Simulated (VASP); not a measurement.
Here is a VASP 6.6.1 calculation.

INCAR

```
SYSTEM = SbPb
PREC     = Accurate       ! precision mode
ENCUT    = 500            ! plane-wave cutoff, eV
EDIFF    = 1E-7           ! SCF threshold, eV
ISMEAR   = 0              ! smearing method
SIGMA    = 0.15           ! smearing width, eV
LREAL    = .FALSE.        ! projectors in reciprocal space
LASPH    = .TRUE.         ! aspherical terms in the spheres
NELM     = 120            ! most SCF steps
ALGO     = Normal         ! electronic algorithm
ISIF     = 3              ! what is computed and relaxed
LWAVE    = .FALSE.        ! write WAVECAR
LCHARG   = .FALSE.        ! write CHGCAR
IBRION   = 2              ! ionic algorithm
NSW      = 80             ! ionic steps
EDIFFG   = -0.05          ! ionic threshold
PSTRESS  = 100.0        
GGA_COMPAT= .FALSE.      
NELMIN   = 4
```

File KPOINTS:

```
Automatic mesh
0
G
  9 9 6
  0 0 0
```

Contents of POSCAR:

```
SbPb
1.0
    2.0758210000     -2.6803290000      0.0000000000
    2.0758210000      2.6803290000      0.0000000000
    0.0000000000      0.0000000000      5.4534750000
Sb Pb
1 1
Direct
    0.5000000000      0.5000000000      0.5000000000
    0.0000000000      0.0000000000      0.0000000000
```

Potentials or basis: VASP PAW LDA potentials, release 64 (Sb, Pb_d).

The run is started by

```console
$ cat potpaw_LDA.64/Sb/POTCAR potpaw_LDA.64/Pb_d/POTCAR > POTCAR
$ mpirun -np 1 vasp_std > vasp.out
```

Problem. Predict the relaxed volume.

Solution. 24.24 Å³/atom.

Problem. Predict the space group after relaxing (to 0.1 Å).

Solution. Cmmm (No. 65).

Final structure:
```cif
data_structure
_symmetry_space_group_name_H-M 'P 1'
_symmetry_Int_Tables_number 1
_cell_length_a 3.1181
_cell_length_b 3.1181
_cell_length_c 5.1661
_cell_angle_alpha 90.000
_cell_angle_beta 90.000
_cell_angle_gamma 105.152
_cell_volume 48.48
loop_
_atom_site_label
_atom_site_type_symbol
_atom_site_fract_x
_atom_site_fract_y
_atom_site_fract_z
_atom_site_occupancy
Sb1 Sb 0.50000 0.50000 0.50000 1
Pb1 Pb 0.00000 0.00000 0.00000 1
```

Caveat: the cell is relaxed towards a set pressure, so the run minimises the enthalpy, not the energy; the volume moved by over 15 % at a fixed basis, so the end points are rough; an odd number of electrons without spin polarisation forces a metal; a magnetic or distorted state may lie lower.

The LDA cell relaxation behind this (2 atoms in its input) needed 2.8 min of wall time on one MPI rank of Intel Xeon 6975P-C (Granite Rapids). The host was shared with other jobs.
